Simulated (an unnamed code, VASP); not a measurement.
One calculation of Hg, two programs

The input INCAR:

```
SYSTEM = Hg
PREC = Accurate ; ENCUT = 600
EDIFF = 1E-6 ; ISMEAR = -1
SIGMA = 0.1 ; LREAL = .FALSE.
LASPH = .TRUE. ; NELM = 100
ALGO = Normal ; ISIF = 3
LWAVE = .FALSE. ; LCHARG = .FALSE.
GGA = RP ; IBRION = 2
NSW = 80 ; EDIFFG = -0.01
```

The input KPOINTS:

```
Automatic mesh
0
G
  5 5 5
  0 0 0
```

Contents of POSCAR:

```
Hg
1.0
    5.6937108959      0.0000000000      0.0000000000
    0.0000000000      5.6937108959      0.0000000000
    0.0000000000      0.0000000000      5.6937108959
Hg
8
Direct
    0.0000000000      0.0000000000      0.0000000000
    0.5000000000      0.5000000000      0.5000000000
    0.2500000000      0.0000000000      0.5000000000
    0.7500000000      0.0000000000      0.5000000000
    0.5000000000      0.2500000000      0.0000000000
    0.5000000000      0.7500000000      0.0000000000
    0.0000000000      0.5000000000      0.2500000000
    0.0000000000      0.5000000000      0.7500000000
```

Input for the unnamed code:

```yaml
crystal:
  lattice:
    - [5.6937108959, 0.0, 0.0]
    - [0.0, 5.6937108959, 0.0]
    - [0.0, 0.0, 5.6937108959]
  atoms:
    - { symbol: Hg, position: [0.0, 0.0, 0.0] }
    - { symbol: Hg, position: [0.5, 0.5, 0.5] }
    - { symbol: Hg, position: [0.25, 0.0, 0.5] }
    - { symbol: Hg, position: [0.75, 0.0, 0.5] }
    - { symbol: Hg, position: [0.5, 0.25, 0.0] }
    - { symbol: Hg, position: [0.5, 0.75, 0.0] }
    - { symbol: Hg, position: [0.0, 0.5, 0.25] }
    - { symbol: Hg, position: [0.0, 0.5, 0.75] }
hamiltonian:
  xc: rpbe
  pseudopotentials:
    kind: paw
    paw:
      Hg: "pseudopotentials/Hg.paw"
basis:
  ecutwfc: 420
  fft_grid_basis: typed
kpoints:
  mp_grid: { grid: [5, 5, 5], shift: [0, 0, 0] }
magnetization:
  spin_polarized: false
scf:
  occupations: { method: fermi_dirac, width: 0.1 }
relax:
  max_steps: 60
  f_tol: 0.01
  cell: {}
```

Alike in both runs: task relaxation of cell and atoms; functional RPBE; k mesh 5 × 5 × 5; occupations fermi-dirac, width 0.1 eV; no spin polarisation.

```csv
,VASP,unnamed code
version,VASP 6.6.1,unnamed code
potentials or method,"VASP PAW PBE potentials, release 64 (Hg), cutoff 600 eV","plane waves (420 eV) with PAW, scalar-relativistic"
valence electrons in the cell,96,160
```

The unnamed code gave:

- relaxed volume (Å³/atom): 97.35
- relaxed cell length with the largest relative difference (Å): 9.200

Problem. Which values does VASP return?

Solution. Relaxed volume (Å³/atom): 86.86; relaxed cell length with the largest relative difference (Å): 8.857.

VASP's potentials were made for PBE, not for RPBE. One of these differences is far larger than is usual between the two programs; its cause wasn't traced. VASP's potentials hold 96 valence electrons a cell and the unnamed code's 160, so a difference there can come from the potentials and not from the codes.

Spin-orbit coupling is off throughout. Noted on VASP's run: the volume moved by over 15 %.

How long it took:

- unnamed code: 104 s of wall time on 4 threads of an Arm Neoverse V2, started by `dft run input.yaml --threads 4 --pin off --max-ram 8192MiB --backend cpu --events-out ev --progress --plain --runs-dir out`.

Each time is that of a single run on a shared host, so it is rough. The unnamed code's time covers its whole relaxation, of 30 steps. The unnamed code was a development build. These times show the scale of the cost.
